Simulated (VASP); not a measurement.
# SrCl2 (Fm-3m) in VASP: elastic constants with PBE

Aim: the elastic constants of SrCl2 with PBE.

All numbers are computed with VASP 6.6.1; they aren't measurements. Logs are shortened: lines on timing, memory, paths and dates and some standing lists are left out, and cuts for length are marked.

## 1. The cell of the first run

Symmetry: Fm-3m, No. 225, cubic system. The conventional cell has a = 6.977 Å, b = 6.977 Å, c = 6.977 Å, α = 90.00°, β = 90.00°, γ = 90.00°. Sr (site symmetry m-3m) has 8 Cl at 3.02 Å within 4.0 Å. Within 4.0 Å of Cl (site symmetry -43m) lie 4 Sr at 3.02 Å and 6 Cl at 3.49 Å.

## 2. Elastic constants, PBE

Contents of INCAR:

```
SYSTEM = SrCl2
  ALGO = Normal
  EDIFF = 1E-8
  ENCUT = 600
  GGA = PE
  IBRION = 6
  ISIF = 3
  ISMEAR = 0
  LASPH = .True.
  LCHARG = .False.
  LREAL = .False.
  LWAVE = .False.
  NBANDS = 19
  NELM = 80
  NFREE = 2
  NSW = 1
  POTIM = 0.015
  PREC = Accurate
  SIGMA = 0.01
```

Contents of KPOINTS:

```
k-points
0
Gamma
  6 6 6
  0 0 0
```

Contents of POSCAR:

```
SrCl2
1.0
    0.0000000000      3.4883500000      3.4883500000
    3.4883500000      0.0000000000      3.4883500000
    3.4883500000      3.4883500000      0.0000000000
Sr Cl
1 2
Direct
    0.0000000000      0.0000000000      0.0000000000
    0.2500000000      0.2500000000      0.2500000000
    0.7500000000      0.7500000000      0.7500000000
```

Potentials or basis: VASP PAW PBE potentials, release 64 (Sr_sv, Cl).

Launch:

```sh
$ cat potpaw_PBE.64/Sr_sv/POTCAR potpaw_PBE.64/Cl/POTCAR > POTCAR
$ mpirun -np 1 vasp_std > vasp.out
```

OUTCAR:

```text
SYSTEM = SrCl2
   EDIFF = 1E-8
   ENCUT = 600
   GGA = PE
   IBRION = 6
   ISIF = 3
   ISMEAR = 0
   LASPH = .True.
   LREAL = .False.
   NELM = 80
   NFREE = 2
   NSW = 1
   POTIM = 0.015
   PREC = Accurate

 ion  position               nearest neighbor table
   1  0.000  0.000  0.000-   3 3.02   3 3.02   3 3.02   2 3.02   3 3.02   2 3.02   2 3.02   2 3.02

   2  0.250  0.250  0.250-   1 3.02   1 3.02   1 3.02   1 3.02
   3  0.750  0.750  0.750-   1 3.02   1 3.02   1 3.02   1 3.02

  LATTYP: Found a face centered cubic cell.
 ALAT       =     6.9767000000

  Lattice vectors:

 A1 = (   0.0000000000,   3.4883500000,   3.4883500000)
 A2 = (   3.4883500000,   0.0000000000,   3.4883500000)
 A3 = (   3.4883500000,   3.4883500000,   0.0000000000)

Analysis of symmetry for initial positions (statically):
=====================================================================
 Subroutine PRICEL returns:
 Original cell was already a primitive cell.

 Routine SETGRP: Setting up the symmetry group for a
 face centered cubic supercell.

 Subroutine GETGRP returns: Found 48 space group operations
 (whereof 48 operations were pure point group operations)
 out of a pool of 48 trial point group operations.

The static configuration has the point symmetry O_h .

Analysis of symmetry for dynamics (positions and initial velocities):
=====================================================================
 Subroutine PRICEL returns:
 Original cell was already a primitive cell.

 Routine SETGRP: Setting up the symmetry group for a
 face centered cubic supercell.

 Subroutine GETGRP returns: Found 48 space group operations
 (whereof 48 operations were pure point group operations)
 out of a pool of 48 trial point group operations.

The dynamic configuration has the point symmetry O_h .

 Subroutine INISYM returns: Found 48 space group operations
 (whereof 48 operations are pure point group operations),
 and found     1 'primitive' translations

----------------------------------------------------------------------------------------

                                     Primitive cell

  volume of cell :      84.8966

  direct lattice vectors                    reciprocal lattice vectors
     0.000000000  3.488350000  3.488350000    -0.143334241  0.143334241  0.143334241
     3.488350000  0.000000000  3.488350000     0.143334241 -0.143334241  0.143334241
     3.488350000  3.488350000  0.000000000     0.143334241  0.143334241 -0.143334241

  length of vectors
     4.933271880  4.933271880  4.933271880     0.248262188  0.248262188  0.248262188

  position of ions in fractional coordinates (direct lattice)
     0.000000000  0.000000000  0.000000000
     0.250000000  0.250000000  0.250000000
     0.750000000  0.750000000  0.750000000

  ion indices of the primitive-cell ions
   primitive index   ion index
                 1           1
                 2           2
                 3           3

----------------------------------------------------------------------------------------

 KPOINTS: k-points

Automatic generation of k-mesh.
[... 94 lines left out ...]
   NGX = 19   NGY = 19   NGZ = 19

--------------------------------------- Ionic step        1  -------------------------------------------

 number of electron      24.0000003 magnetization

 Free energy of the ion-electron system (eV)
  ---------------------------------------------------
  ext. energy  EPLUGINS =         0.00000000
  ---------------------------------------------------
  free energy    TOTEN  =       -12.78261909 eV

  energy without entropy =      -12.78261909  energy(sigma->0) =      -12.78261909

------------------------ aborting loop because EDIFF is reached ----------------------------------------

  FORCE on cell =-STRESS in cart. coord.  units (eV):
  Direction    XX          YY          ZZ          XY          YZ          ZX
  --------------------------------------------------------------------------------------
  -------------------------------------------------------------------------------------
  Total        0.5925131      0.5925131      0.5925131      0.0000000      0.0000000      0.0000000
  in kB       11.1819720     11.1819720     11.1819720      0.0000000      0.0000000      0.0000000
  external PRESSURE =      11.1819720 kB  Pullay stress =       0.0000000 kB
[... 92 lines left out ...]
  FREE ENERGIE OF THE ION-ELECTRON SYSTEM (eV)
  ---------------------------------------------------
  free  energy   TOTEN  =       -12.7692672004 eV

  energy  without entropy=      -12.7692672004  energy(sigma->0) =      -12.76926720

[... ionic steps 4 to 14 ...]

--------------------------------------- Ionic step       15  -------------------------------------------

 number of electron      24.0000003 magnetization

------------------------ aborting loop because EDIFF is reached ----------------------------------------
[... 69 lines left out ...]
--------------------------------------- Ionic step       17  -------------------------------------------

 number of electron      24.0000002 magnetization

 Free energy of the ion-electron system (eV)
  ---------------------------------------------------
  ext. energy  EPLUGINS =         0.00000000
  ---------------------------------------------------
  free energy    TOTEN  =       -12.78230400 eV

  energy without entropy =      -12.78230400  energy(sigma->0) =      -12.78230400

 E-fermi :   0.2020     XC(G=0):  -8.2828

 val. band max:        0.1524586711   @ k =   0.0000   0.5000   0.5000
 cond. band min:       5.4908114807   @ k =   0.0000   0.0000   0.0000
 fundamental gap:      5.3383528096
 Fermi energy:         0.2019726695

 k-point     1 :       0.0000    0.0000    0.0000
  band No.  band energies     occupation
      1     -32.7342      2.00000
      2     -14.7262      2.00000
      3     -14.7260      2.00000
      4     -14.7257      2.00000
      5     -13.1525      2.00000
      6     -12.3024      2.00000
[... 505 lines left out ...]
      6     -12.4186      2.00000
[... 11 lines left out ...]
     18       8.9816      0.00000
     19       9.3264      0.00000

 [... further k-points ...]
[... 5 lines left out ...]
  --------------------------------------------------------------------------------------
  -------------------------------------------------------------------------------------
  Total        0.5938784      0.5929109      0.5929109      0.0000000      0.0377284      0.0000000
  in kB       11.2077384     11.1894780     11.1894780      0.0000000      0.7120153      0.0000000
  external PRESSURE =      11.1955648 kB  Pullay stress =       0.0000000 kB
[... 18 lines left out ...]
  FREE ENERGIE OF THE ION-ELECTRON SYSTEM (eV)
  ---------------------------------------------------
  free  energy   TOTEN  =       -12.7823040000 eV

  energy  without entropy=      -12.7823040000  energy(sigma->0) =      -12.78230400

 INTERNAL STRAIN TENSORS FROM STRAINED CELLS
 ============================================

 INTERNAL STRAIN TENSOR FOR ION    1 for displacements in x,y,z  (eV/Angst):
          X           Y           Z          XY          YZ          ZX
  --------------------------------------------------------------------------------
  x     0.00000     0.00000    -0.00000     0.00000    -0.00000    -0.00000
  y    -0.00000    -0.00000     0.00000     0.00000     0.00000     0.00000
  z     0.00000    -0.00000    -0.00000    -0.00000     0.00000    -0.00000

 INTERNAL STRAIN TENSORS FROM DISPLACED ATOMS
 ============================================

 INTERNAL STRAIN TENSOR FOR ION    1 for displacements in x,y,z  (eV/Angst):
          X           Y           Z          XY          YZ          ZX
  --------------------------------------------------------------------------------
  x     0.00000     0.00000     0.00000     0.00000     0.00000     0.00000
  y     0.00000     0.00000     0.00000     0.00000     0.00000     0.00000
  z     0.00000     0.00000     0.00000     0.00000     0.00000     0.00000

 INTERNAL STRAIN TENSOR FOR ION    3 for displacements in x,y,z  (eV/Angst):
          X           Y           Z          XY          YZ          ZX
  --------------------------------------------------------------------------------
  x    -0.00000    -0.00000    -0.00000     0.00000     2.50765     0.00000
  y     0.00000     0.00000     0.00000     0.00000     0.00000     2.50765
  z    -0.00000    -0.00000     0.00000     2.50765     0.00000     0.00000

 Eigenvectors and eigenvalues of the dynamical matrix
 ----------------------------------------------------

   1 f  =    5.395305 THz    33.899702 2PiTHz  179.968010 cm-1    22.313179 meV
             X         Y         Z           dx          dy          dz
      0.000000  0.000000  0.000000    -0.000000   -0.000000    0.000000
      1.744175  1.744175  1.744175     0.575879    0.410322    0.000000
      5.232525  5.232525  5.232525    -0.575879   -0.410322   -0.000000
[... 43 lines left out ...]
   9 f/i=    0.000435 THz     0.002735 2PiTHz    0.014518 cm-1     0.001800 meV
             X         Y         Z           dx          dy          dz
      0.000000  0.000000  0.000000     0.086008   -0.738529   -0.000000
      1.744175  1.744175  1.744175     0.054698   -0.469678   -0.000000
      5.232525  5.232525  5.232525     0.054698   -0.469678   -0.000000

--------------------------------------------------------------------------------------------------------

 ELASTIC MODULI CONTR FROM IONIC RELAXATION (kBar)
 Direction    XX          YY          ZZ          XY          YZ          ZX
 --------------------------------------------------------------------------------
 XX          -0.0000     -0.0000     -0.0000      0.0000      0.0000     -0.0000
 YY          -0.0000     -0.0000     -0.0000      0.0000      0.0000     -0.0000
 ZZ          -0.0000     -0.0000     -0.0000     -0.0000      0.0000     -0.0000
 XY           0.0000      0.0000     -0.0000    -56.2084      0.0000     -0.0000
 YZ           0.0000      0.0000      0.0000      0.0000    -56.2084     -0.0000
 ZX          -0.0000     -0.0000     -0.0000     -0.0000     -0.0000    -56.2084
 --------------------------------------------------------------------------------

 TOTAL ELASTIC MODULI (kBar)
 Direction    XX          YY          ZZ          XY          YZ          ZX
 --------------------------------------------------------------------------------
 XX         720.1251    204.0370    204.0370     -0.0000      0.0000     -0.0000
 YY         204.0370    720.1251    204.0370     -0.0000     -0.0000     -0.0000
 ZZ         204.0370    204.0370    720.1251      0.0000      0.0000      0.0000
 XY          -0.0000     -0.0000      0.0000     94.4752      0.0000     -0.0000
 YZ           0.0000     -0.0000      0.0000      0.0000     94.4752     -0.0000
 ZX          -0.0000     -0.0000      0.0000     -0.0000     -0.0000     94.4752
 --------------------------------------------------------------------------------
```

Wall time 6.9 min (1 thread of Intel Xeon 6975P-C (Granite Rapids), shared host); peak memory 0.4 GiB.

Results:

```
Elastic constants C11, C12, C44                         : 73, 22, 9 GPa
Voigt bulk modulus                                      : 39 GPa
Highest phonon frequency at Γ, LO-TO splitting left out : 180 cm⁻¹
```

Phonon frequencies in cm⁻¹ (negative: imaginary):
```tsv
q point	frequencies
(0.000, 0.000, 0.000)	0 0 0 138 138 138 180 180 180
```

Elastic tensor in Voigt notation (GPa, in the Cartesian axes of the cell as first typed):
```
73 22 22  0  0  0
22 73 22  0  0  0
22 22 73  0  0  0
 0  0  0  9  0  0
 0  0  0  0  9  0
 0  0  0  0  0  9
```

Clamped-ion elastic tensor (GPa):
```
73 22 22  0  0  0
22 73 22  0  0  0
22 22 73  0  0  0
 0  0  0 15  0  0
 0  0  0  0 15  0
 0  0  0  0  0 15
```

On the elastic constants: the cell is under a pressure of 1.1 GPa, the mean of the first three numbers on the first "in kB" line of OUTCAR. By the convention of its IBRION = 6 tables, VASP leaves the pressure out of the nine constants of the upper-left block (C11, C12, …, C33). The slopes of stress against strain, which give the moduli and decide stability, include it. So 1.1 GPa was added to those nine, and the others, such as C44, are unchanged. That makes C11 73 GPa in place of 72, and the Voigt bulk modulus 39 GPa in place of 38. The table in the OUTCAR excerpt is as VASP printed it.

Caveat: the cell is under stress, which shifts elastic constants.
